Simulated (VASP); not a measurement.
Cu:

```xyz
1
Lattice="-1.4428 1.4428 1.3761 1.4428 -1.4428 1.3761 1.4428 1.4428 -1.3761" Properties=species:S:1:pos:R:3 pbc="T T T"
Cu    0.0000    0.0000    0.0000
```

```yaml
Program: VASP 6.6.1
Task: relaxation of cell and atoms
Functional: LDA
Potentials_or_basis: VASP PAW LDA potentials, release 64 (Cu)
Cutoff: 600 eV
k_mesh: 14 × 14 × 14
Occupations: fermi-dirac, width 0.15 eV
Spin: no spin polarisation
```

At the start: pressure -6.8 GPa; volume 11.46 Å³/atom.

Question: How do energy, volume and symmetry change on relaxing?

Answer: Over 3 steps the energy falls by 10.4 meV/atom and the volume is 10.99 Å³/atom (-4.1 %); space group I4/mmm (No. 139, to 0.1 Å) before and after.

Step by step:
```csv
step,energy change (eV),largest force (eV/Å),pressure (GPa),volume (Å³)
1,0.0000,0.0000,-6.81,11.46
2,-0.0048,0.0000,5.77,10.67
3,-0.0104,0.0000,-0.01,10.99
```

Final structure:
```xyz
1
Lattice="-1.4233 1.4233 1.3563 1.4233 -1.4233 1.3563 1.4233 1.4233 -1.3563" Properties=species:S:1:pos:R:3 pbc="T T T"
Cu    0.0000    0.0000    0.0000
```

Time and hardware: the LDA cell relaxation behind this took 27 s on one MPI rank of Intel Xeon 8481C. Command: `mpirun -np 1 vasp_std > vasp.out`. The host was shared, so the time is rough.
